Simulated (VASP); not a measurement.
# Li2O in VASP: settings compared

Aim: see how the results for Li2O move with the level of theory and the settings. Levels: PBE+D3(BJ), PBE. Tasks: single point.

Everything below comes from runs of VASP 6.6.1. Logs are shortened: lines on timing, memory, paths and dates and some standing lists are left out, and cuts for length are marked.

## 1. The cell of the first run

The structure is cubic, space group Fm-3m (No. 225). Conventional cell: a = 4.654 Å, b = 4.654 Å, c = 4.654 Å, α = 90.00°, β = 90.00°, γ = 90.00°. Li (site symmetry -43m) has 4 O at 2.02 Å and 6 Li at 2.33 Å within 2.7 Å. Within 2.7 Å of O (site symmetry m-3m) lie 8 Li at 2.02 Å.

## 2. Single point, PBE+D3(BJ)

The input, INCAR:

```
SYSTEM = Li2O
PREC     = Accurate       ! precision mode
ENCUT    = 750            ! plane-wave cutoff, eV
EDIFF    = 1E-6           ! SCF threshold, eV
ISMEAR   = 0              ! smearing method
SIGMA    = 0.1            ! smearing width, eV
LREAL    = .False.        ! projectors in reciprocal space
LASPH    = .True.         ! aspherical terms in the spheres
NELM     = 120            ! most SCF steps
ALGO     = Normal         ! electronic algorithm
ISIF     = 2              ! what is computed and relaxed
LWAVE    = .False.        ! write WAVECAR
LCHARG   = .True.         ! write CHGCAR
GGA      = PE             ! functional
IVDW     = 12             ! dispersion correction
LELF     = .True.         ! ELF
LVHAR    = .True.       
NBANDS   = 13             ! bands
GGA_COMPAT= .False.
```

The input, KPOINTS:

```
regular mesh
0
Gamma
  4 4 4
  0 0 0
```

The input, POSCAR:

```
Li2O
1.0
    0.0000000000      2.3268543819      2.3268543819
    2.3268543819      0.0000000000      2.3268543819
    2.3268543819      2.3268543819      0.0000000000
Li O
2 1
Direct
    0.7500000000      0.7500000000      0.7500000000
    0.2500000000      0.2500000000      0.2500000000
    0.0000000000      0.0000000000      0.0000000000
```

Potentials or basis: VASP PAW PBE potentials, release 64 (Li_sv, O).

Launch:

```console
cat potpaw_PBE.64/Li_sv/POTCAR potpaw_PBE.64/O/POTCAR > POTCAR
mpirun -np 1 vasp_std > vasp.out
```

OUTCAR:

```text
SYSTEM = Li2O
   PREC = Accurate
   ENCUT = 750
   EDIFF = 1E-6
   ISMEAR = 0
   LREAL = .False.
   LASPH = .True.
   NELM = 120
   ISIF = 2
   GGA = PE
   IVDW = 12
 IVDW          = 12

 ion  position               nearest neighbor table
   1  0.750  0.750  0.750-   3 2.02   3 2.02   3 2.02   3 2.02   2 2.33   2 2.33   2 2.33   2 2.33
                             2 2.33   2 2.33
   2  0.250  0.250  0.250-   3 2.02   3 2.02   3 2.02   3 2.02   1 2.33   1 2.33   1 2.33   1 2.33
                             1 2.33   1 2.33
   3  0.000  0.000  0.000-   1 2.02   1 2.02   1 2.02   1 2.02   2 2.02   2 2.02   2 2.02   2 2.02

  LATTYP: Found a face centered cubic cell.
 ALAT       =     4.6537087638

  Lattice vectors:

 A1 = (   0.0000000000,   2.3268543819,   2.3268543819)
 A2 = (   2.3268543819,   0.0000000000,   2.3268543819)
 A3 = (   2.3268543819,   2.3268543819,   0.0000000000)

Analysis of symmetry for initial positions (statically):
=====================================================================
 Subroutine PRICEL returns:
 Original cell was already a primitive cell.

 Routine SETGRP: Setting up the symmetry group for a
 face centered cubic supercell.

 Subroutine GETGRP returns: Found 48 space group operations
 (whereof 48 operations were pure point group operations)
 out of a pool of 48 trial point group operations.

The static configuration has the point symmetry O_h .

Analysis of symmetry for dynamics (positions and initial velocities):
=====================================================================
 Subroutine PRICEL returns:
 Original cell was already a primitive cell.

 Routine SETGRP: Setting up the symmetry group for a
 face centered cubic supercell.

 Subroutine GETGRP returns: Found 48 space group operations
 (whereof 48 operations were pure point group operations)
 out of a pool of 48 trial point group operations.

The dynamic configuration has the point symmetry O_h .

 Subroutine INISYM returns: Found 48 space group operations
 (whereof 48 operations are pure point group operations),
 and found     1 'primitive' translations

----------------------------------------------------------------------------------------

                                     Primitive cell

  volume of cell :      25.1963

  direct lattice vectors                    reciprocal lattice vectors
     0.000000000  2.326854382  2.326854382    -0.214882377  0.214882377  0.214882377
     2.326854382  0.000000000  2.326854382     0.214882377 -0.214882377  0.214882377
     2.326854382  2.326854382  0.000000000     0.214882377  0.214882377 -0.214882377

  length of vectors
     3.290669025  3.290669025  3.290669025     0.372187194  0.372187194  0.372187194

  position of ions in fractional coordinates (direct lattice)
     0.750000000  0.750000000  0.750000000
     0.250000000  0.250000000  0.250000000
     0.000000000  0.000000000  0.000000000

  ion indices of the primitive-cell ions
   primitive index   ion index
                 1           1
                 2           2
                 3           3

----------------------------------------------------------------------------------------

 KPOINTS: regular mesh

Automatic generation of k-mesh.
 Grid dimensions read from file:
 generate k-points for:    4    4    4

 Generating k-lattice:

  Cartesian coordinates                     Fractional coordinates (reciprocal lattice)
    -0.053720594  0.053720594  0.053720594     0.250000000  0.000000000  0.000000000
     0.053720594 -0.053720594  0.053720594     0.000000000  0.250000000  0.000000000
     0.053720594  0.053720594 -0.053720594     0.000000000  0.000000000  0.250000000

  Length of vectors
     0.093046799  0.093046799  0.093046799

  Shift w.r.t. Gamma in fractional coordinates (k-lattice)
     0.000000000  0.000000000  0.000000000

 Subroutine IBZKPT returns following result:
 ===========================================

 Found      8 irreducible k-points:

 Following reciprocal coordinates:
            Coordinates               Weight
  0.000000  0.000000  0.000000      1.000000
  0.250000  0.000000  0.000000      8.000000
  0.500000  0.000000  0.000000      4.000000
  0.250000  0.250000  0.000000      6.000000
  0.500000  0.250000  0.000000     24.000000
 -0.250000  0.250000  0.000000     12.000000
  0.500000  0.500000  0.000000      3.000000
 -0.250000  0.500000  0.250000      6.000000
   k-points           NKPTS =      8   k-points in BZ     NKDIM =      8   number of bands    NBANDS=     13
   number of dos      NEDOS =    301   number of ions     NIONS =      3
   total plane-waves  NPLWV =  27000
   dimension x,y,z NGX =    30 NGY =   30 NGZ =   30
   dimension x,y,z NGXF=    60 NGYF=   60 NGZF=   60
   ions per type =               2   1
   NGX,Y,Z   is equivalent  to a cutoff of  15.16, 15.16, 15.16 a.u.
   NGXF,Y,Z  is equivalent  to a cutoff of  30.31, 30.31, 30.31 a.u.
 SYSTEM =  Li2O
   PREC   = accura    normal or accurate (medium, high low for compatibility)
   ISTART =      0    job   : 0-new  1-cont  2-samecut
   ICHARG =      2    charge: 1-file 2-atom 10-const
   ISPIN  =      1    spin polarized calculation?
   LNONCOLLINEAR =      F non collinear calculations
   LSORBIT =      F    spin-orbit coupling
   LASPH  =      T    aspherical Exc in radial PAW
   ENCUT  =  750.0 eV  55.12 Ry    7.42 a.u.   7.35  7.35  7.35*2*pi/ulx,y,z
   NELM   =    120;   NELMIN=  2; NELMDL= -5     # of ELM steps
   EDIFF  = 0.1E-05   stopping-criterion for ELM
   LREAL  =      F    real-space projection
   EDIFFG = 0.1E-04   stopping-criterion for IOM
   NSW    =      0    number of steps for IOM
   IBRION =     -1    ionic relax: 0-MD 1-quasi-New 2-CG
   NFREE  =      0    steps in history (QN), initial steepest desc. (CG)
   ISIF   =      2    stress and relaxation
   ISYM   =      2    0-nonsym 1-usesym 2-fastsym
   POTIM  = 0.5000    time-step for ionic-motion
   TEBEG  =    0.0;   TEEND  =   0.0 temperature during run
   PSTRESS=    0.0 pullay stress
   NELECT =      12.0000    total number of electrons
   NUPDOWN=      -1.0000    fix difference up-down
   EMIN   =  10.00;   EMAX   =-10.00  energy-range for DOS
   EFERMI =   0.00;   METHOD = LEGACY
   ISMEAR =     0;   SIGMA  =   0.10  broadening in eV -4-tet -1-fermi 0-gaus
   EFERMI_NEDOS =   21; number of points for ismear=-14 and -15
   IALGO  =     38    algorithm
   IMIX   =      4    mixing-type and parameters
     AMIX     =   0.40;   BMIX     =  1.00
     AMIX_MAG =   1.60;   BMIX_MAG =  1.00
  volume/ion in A,a.u.               =       8.40        56.68
  Fermi-wavevector in a.u.,A,eV,Ry     =   1.278467  2.415951 22.238406  1.634477
  Thomas-Fermi vector in A             =   2.411008
   LORBIT       =      0    0 simple, 1 ext, 2 COOP (PROOUT), +10 PAW based schemes
   GGA     = PE    functional components
   LHFCALC =     F    Hartree Fock is set to
   AEXX    =    0.0000 exact exchange contribution
   IVDW    =    12    specifies the selected vdW correction
   LEPSILON=     F    determine dielectric tensor
   LRPA    =     F    only Hartree local field effects (RPA)
 non-spin polarized calculation
 Gauss-broadening in eV      SIGMA  =   0.10
  energy-cutoff  :      750.00
  volume of cell :       25.20
 maximum number of plane-waves:      1211
 NGX is ok and might be reduce to    30
   NGX = 15   NGY = 15   NGZ = 15

 number of electron      11.9999997 magnetization

 Free energy of the ion-electron system (eV)
  ---------------------------------------------------
  ext. energy  EPLUGINS =         0.00000000
  ---------------------------------------------------
  free energy    TOTEN  =       -14.35166677 eV

  energy without entropy =      -14.35166677  energy(sigma->0) =      -14.35166677

 E-fermi :   1.7332     XC(G=0):  -9.6586

 val. band max:        1.2228372490   @ k =   0.0000   0.0000   0.0000
 cond. band min:       6.1560559292   @ k =   0.5000   0.5000   0.0000
 fundamental gap:      4.9332186802
 Fermi energy:         1.7331971892

 k-point     1 :       0.0000    0.0000    0.0000
  band No.  band energies     occupation
      1     -41.8092      2.00000
      2     -41.5023      2.00000
      3     -14.1893      2.00000
      4       1.2228      2.00000
      5       1.2228      2.00000
      6       1.2228      2.00000
      7       6.3274      0.00000
      8      13.0292      0.00000
      9      13.0292      0.00000
     10      13.0292      0.00000
     11      19.9882      0.00000
     12      19.9882      0.00000
     13      19.9882      0.00000

 k-point     2 :       0.2500    0.0000    0.0000
  band No.  band energies     occupation
      1     -41.7581      2.00000
      2     -41.5415      2.00000
      3     -14.0832      2.00000
      4      -0.3038      2.00000
      5       0.9940      2.00000
      6       0.9940      2.00000
      7       7.7479      0.00000
      8      12.7751      0.00000
      9      13.4935      0.00000
     10      13.4935      0.00000
     11      17.8175      0.00000
     12      17.8175      0.00000
     13      21.6962      0.00000

 k-point     3 :       0.5000    0.0000    0.0000
  band No.  band energies     occupation
      1     -41.6444      2.00000
      2     -41.6434      2.00000
      3     -13.9658      2.00000
      4      -1.4958      2.00000
      5       0.7894      2.00000
      6       0.7894      2.00000
      7      10.2892      0.00000
      8      10.8140      0.00000
      9      13.1594      0.00000
     10      13.1594      0.00000
     11      18.8003      0.00000
     12      18.8003      0.00000
     13      23.6430      0.00000

 k-point     4 :       0.2500    0.2500    0.0000
  band No.  band energies     occupation
      1     -41.7495      2.00000
      2     -41.5459      2.00000
      3     -14.0539      2.00000
      4       0.1662      2.00000
      5       0.5044      2.00000
      6       0.5044      2.00000
      7       7.2073      0.00000
      8      13.6205      0.00000
      9      13.6205      0.00000
     10      14.6036      0.00000
     11      14.9188      0.00000
     12      23.1044      0.00000
     13      23.4057      0.00000

 k-point     5 :       0.5000    0.2500    0.0000
  band No.  band energies     occupation
      1     -41.6773      2.00000
      2     -41.6060      2.00000
      3     -13.9412      2.00000
      4      -0.9549      2.00000
      5       0.2032      2.00000
      6       0.3035      2.00000
      7       8.0578      0.00000
      8      12.4126      0.00000
      9      13.9509      0.00000
     10      14.8775      0.00000
     11      17.2079      0.00000
     12      20.6748      0.00000
     13      23.0859      0.00000

 k-point     6 :      -0.2500    0.2500    0.0000
  band No.  band energies     occupation
      1     -41.6947      2.00000
      2     -41.5928      2.00000
      3     -13.9737      2.00000
      4      -0.9013      2.00000
      5       0.1211      2.00000
      6       0.7611      2.00000
      7       8.9495      0.00000
      8      11.3703      0.00000
      9      14.2833      0.00000
     10      14.5236      0.00000
     11      16.3838      0.00000
     12      19.9238      0.00000
     13      23.5396      0.00000

 k-point     7 :       0.5000    0.5000    0.0000
  band No.  band energies     occupation
      1     -41.6894      2.00000
      2     -41.5893      2.00000
      3     -13.9180      2.00000
      4      -0.3609      2.00000
      5      -0.1227      2.00000
      6      -0.1227      2.00000
      7       6.1561      0.00000
      8      14.5509      0.00000
      9      14.5509      0.00000
     10      15.6485      0.00000
     11      16.7069      0.00000
     12      20.8220      0.00000
     13      24.3521      0.00000

 k-point     8 :      -0.2500    0.5000    0.2500
  band No.  band energies     occupation
      1     -41.6395      2.00000
      2     -41.6395      2.00000
      3     -13.9064      2.00000
      4      -0.5475      2.00000
      5      -0.2397      2.00000
      6      -0.2397      2.00000
      7       8.3111      0.00000
      8      11.4787      0.00000
      9      15.0681      0.00000
     10      15.0681      0.00000
     11      19.1287      0.00000
     12      19.1287      0.00000
     13      23.9854      0.00000

------------------------ aborting loop because EDIFF is reached ----------------------------------------

 Edisp (eV)   -0.77477

 E8    (eV) :    -0.3015

  FORCE on cell =-STRESS in cart. coord.  units (eV):
  Direction    XX          YY          ZZ          XY          YZ          ZX
  --------------------------------------------------------------------------------------
  -------------------------------------------------------------------------------------
  Total      -1.06608    -1.06608    -1.06608     0.00000    -0.00000     0.00000
  in kB     -67.78953   -67.78953   -67.78953     0.00000    -0.00000     0.00000
  external pressure =      -67.79 kB  Pullay stress =        0.00 kB

 VOLUME and BASIS-vectors are now :
 -----------------------------------------------------------------------------
  energy-cutoff  :      750.00
  volume of cell :       25.20
      direct lattice vectors                 reciprocal lattice vectors
     0.000000000  2.326854382  2.326854382    -0.214882377  0.214882377  0.214882377
     2.326854382  0.000000000  2.326854382     0.214882377 -0.214882377  0.214882377
     2.326854382  2.326854382  0.000000000     0.214882377  0.214882377 -0.214882377

 POSITION                                       TOTAL-FORCE (eV/Angst)
 -----------------------------------------------------------------------------------
      3.49028      3.49028      3.49028        -0.000000     -0.000000     -0.000000
      1.16343      1.16343      1.16343        -0.000000      0.000000      0.000000
      0.00000      0.00000      0.00000         0.000000      0.000000     -0.000000
 -----------------------------------------------------------------------------------
    total drift:                                0.000000     -0.000000      0.000000

  FREE ENERGIE OF THE ION-ELECTRON SYSTEM (eV)
  ---------------------------------------------------
  free  energy   TOTEN  =       -15.1264319631 eV

  energy  without entropy=      -15.1264319631  energy(sigma->0) =      -15.12643196
```

Run time: 7.9 s. Hardware: 1 thread of Intel Xeon Platinum 8259CL at 2.50GHz (Skylake/Cascade Lake), shared host; peak memory 0.16 GiB.

What came out:

* Free energy: -15.1264 eV
* Pressure: -6.8 GPa
* Band gap on the k mesh: 4.93 eV, indirect (least direct gap 5.10 eV)
* Dispersion energy per atom: -0.258 eV

Levels at points of the mesh, in eV from the valence-band top:
```
           k point  band 3  band 4  band 5  band 6  band 7  band 8  band 9  band 10
(0.00, 0.00, 0.00)  -15.41    0.00    0.00    0.00    5.10   11.81   11.81    11.81
(0.50, 0.00, 0.00)  -15.19   -2.72   -0.43   -0.43    9.07    9.59   11.94    11.94
(0.50, 0.50, 0.00)  -15.14   -1.58   -1.35   -1.35    4.93   13.33   13.33    14.43
```

Caveat: the k points lie up to 0.58 Å⁻¹ apart; three body term missing. A k mesh can miss the band edges.

## 3. Single point, PBE

The input, INCAR:

```
SYSTEM = Li2O
  PREC = Accurate
  ENCUT = 650
  EDIFF = 1E-6
  ISMEAR = 0
  SIGMA = 0.1
  LREAL = .False.
  LASPH = .True.
  NELM = 120
  ALGO = Normal
  ISIF = 2
  LWAVE = .False.
  LCHARG = .True.
  GGA = PE
  LELF = .True.
  LVHAR = .True.
  NBANDS = 13
  GGA_COMPAT = .False.
```

The input, KPOINTS:

```
Automatic mesh
0
Gamma
  2 2 2
  0 0 0
```

The input, POSCAR:

```
Li2O
1.0
    0.0000000000      2.3268543819      2.3268543819
    2.3268543819      0.0000000000      2.3268543819
    2.3268543819      2.3268543819      0.0000000000
Li O
2 1
Direct
    0.7546892550      0.7575385953      0.7436679379
    0.2462420960      0.2503669781      0.2637932587
   -0.0004039789     -0.0034290930     -0.0032365584
```

Potentials or basis: VASP PAW PBE potentials, release 64 (Li_sv, O).

Launch:

```console
cat potpaw_PBE.64/Li_sv/POTCAR potpaw_PBE.64/O/POTCAR > POTCAR
mpirun -np 1 vasp_std > vasp.out
```

It took 7.3 s on 1 thread of Intel Xeon Platinum 8259CL at 2.50GHz (Skylake/Cascade Lake), shared host; peak memory 0.14 GiB.

The run converged. Its results:

* Free energy: -13.9557 eV
* Pressure: 0.6 GPa
* Largest force: 0.228 eV/Å
* Band gap on the k mesh: 4.71 eV, indirect (least direct gap 4.93 eV)

Forces in eV/Å, atoms in the order of the input:
```
Li   0.047  0.057 -0.157
Li  -0.159 -0.124  0.107
O    0.112  0.067  0.050
```

Stress tensor (GPa, compression positive):
```
 0.54 -0.03  0.14
-0.03  0.55  0.11
 0.14  0.11  0.57
```

Levels at points of the mesh, in eV from the valence-band top:
```
           k point  band 2  band 3  band 4  band 5  band 6  band 7  band 8  band 9  band 10  band 11
(0.00, 0.00, 0.00)  -43.12  -15.44   -0.10   -0.01    0.00    4.93   11.52   11.52    11.53    18.37
(0.50, 0.00, 0.00)  -43.26  -15.20   -2.85   -0.54   -0.44    8.94    9.41   11.49    11.77    17.34
(0.00, 0.50, 0.00)  -43.26  -15.21   -2.85   -0.54   -0.44    8.95    9.40   11.49    11.78    17.33
(0.00, 0.00, 0.50)  -43.25  -15.23   -2.81   -0.47   -0.46    9.05    9.22   11.73    11.76    17.17
(0.50, 0.50, 0.50)  -43.26  -15.21   -2.85   -0.54   -0.44    8.95    9.39   11.50    11.79    17.29
(0.50, 0.50, 0.00)  -43.21  -15.16   -1.67   -1.46   -1.40    4.72   13.09   13.16    14.28    15.27
(0.00, 0.50, 0.50)  -43.21  -15.16   -1.67   -1.45   -1.41    4.72   13.09   13.19    14.27    15.23
(0.50, 0.00, 0.50)  -43.21  -15.16   -1.67   -1.45   -1.41    4.71   13.07   13.19    14.28    15.26
```

Caveat: the k points lie up to 1.17 Å⁻¹ apart. A k mesh can miss the band edges.

## 4. Single point, PBE

The input, INCAR:

```
ALGO = Normal
EDIFF = 1E-6
ENCUT = 650
GGA = PE
GGA_COMPAT = F
ISIF = 2
ISMEAR = 0
LASPH = T
LCHARG = T
LELF = T
LREAL = F
LVHAR = T
LWAVE = F
NBANDS = 13
NELM = 120
PREC = Accurate
SIGMA = 0.1
```

The input, KPOINTS:

```
k-points
0
Gamma
  2 2 2
```

The input, POSCAR:

```
Li2O
1.0
    0.0000000000      2.3268543819      2.3268543819
    2.3268543819      0.0000000000      2.3268543819
    2.3268543819      2.3268543819      0.0000000000
Li O
2 1
Direct
    0.7592067272      0.7648843494      0.7376428509
    0.2426516263      0.2508223138      0.2771325120
   -0.0008060238     -0.0068132755     -0.0064092967
```

Launch:

```console
cat potpaw_PBE.64/Li_sv/POTCAR potpaw_PBE.64/O/POTCAR > POTCAR
mpirun -np 1 vasp_std > vasp.out
```

It took 6.7 s on 1 thread of Intel Xeon Platinum 8259CL at 2.50GHz (Skylake/Cascade Lake), shared host; peak memory 0.14 GiB.

It converged, with:

```
Free energy            : -13.9321 eV
Pressure               : 0.9 GPa
Largest force          : 0.465 eV/Å
Band gap on the k mesh : 4.68 eV, indirect (least direct gap 4.89 eV)
```

Forces in eV/Å, atoms in the order of the input:
```
Li   0.086  0.099 -0.312
Li  -0.315 -0.247  0.236
O    0.230  0.148  0.076
```

Stress tensor (GPa, compression positive):
```
0.89 0.08 0.40
0.08 0.90 0.29
0.40 0.29 1.01
```

Levels at points of the mesh, in eV from the valence-band top:
```tsv
k point	band 3	band 4	band 5	band 6	band 7	band 8	band 9	band 10
(0.00, 0.00, 0.00)	-15.47	-0.19	-0.03	0.00	4.89	11.49	11.52	11.56
(0.50, 0.00, 0.00)	-15.23	-2.89	-0.63	-0.44	8.88	9.40	11.31	11.86
(0.00, 0.50, 0.00)	-15.23	-2.89	-0.62	-0.44	8.88	9.39	11.31	11.87
(0.00, 0.00, 0.50)	-15.28	-2.80	-0.50	-0.47	9.03	9.09	11.75	11.84
(0.50, 0.50, 0.50)	-15.24	-2.88	-0.63	-0.42	8.89	9.38	11.32	11.91
(0.50, 0.50, 0.00)	-15.20	-1.70	-1.50	-1.40	4.69	12.96	13.09	14.20
(0.00, 0.50, 0.50)	-15.19	-1.71	-1.51	-1.41	4.70	12.96	13.20	14.19
(0.50, 0.00, 0.50)	-15.20	-1.70	-1.50	-1.41	4.68	12.87	13.19	14.22
```

Caveat: the k points lie up to 1.17 Å⁻¹ apart. A k mesh can miss the band edges.
